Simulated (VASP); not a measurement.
Wanted: the native input for a VASP 6.6.1 run.

- Task: single point
- Functional: PBE
- Potentials or basis: VASP PAW PBE potentials, release 64 (Ru_pv)
- Cutoff: 520 eV
- k mesh: 18 × 18 × 10
- Occupations: gaussian, width 0.15 eV
- Spin: no spin polarisation
- Dipole correction: no
- Further INCAR settings: ALGO = Normal; EDIFF = 1e-06; NBANDS = 21

The structure of Ru lies in POSCAR:

```
Ru
1.0
    2.5294000000      0.0000000000      0.0000000000
   -1.2647000000      2.1905246563      0.0000000000
    0.0000000000      0.0000000000      3.9529000000
Ru
2
Direct
    0.3333333333      0.6666666667      0.2500000000
    0.6666666667      0.3333333333      0.7500000000
```

The input as run:

INCAR

```
SYSTEM = Ru
PREC = Accurate ; ENCUT = 520
EDIFF = 1E-6 ; ISMEAR = 0
SIGMA = 0.15 ; LREAL = .FALSE.
LASPH = .TRUE. ; NELM = 60
ALGO = Normal ; ISIF = 2
LWAVE = .FALSE. ; LCHARG = .FALSE.
GGA = PE ; NBANDS = 21
```

KPOINTS

```
regular mesh
0
G
  18 18 10
  0 0 0
```

Potentials or basis: VASP PAW PBE potentials, release 64 (Ru_pv).

The run is started by

```console
$ cat potpaw_PBE.64/Ru_pv/POTCAR > POTCAR
$ mpirun -np 1 vasp_std > vasp.out
```

Results of the run:

The pressure is 124.2 GPa. The band gap on the k mesh is zero (bands 14 and 15 overlap by 4.32 eV).

Caveat: the stress differs along the axes, from 118 to 136 GPa.

Run time: 30 s on 1 thread of Intel(R) Xeon(R) 6975P-C (Granite Rapids), with other jobs on the host, peak memory 0.19 GiB.
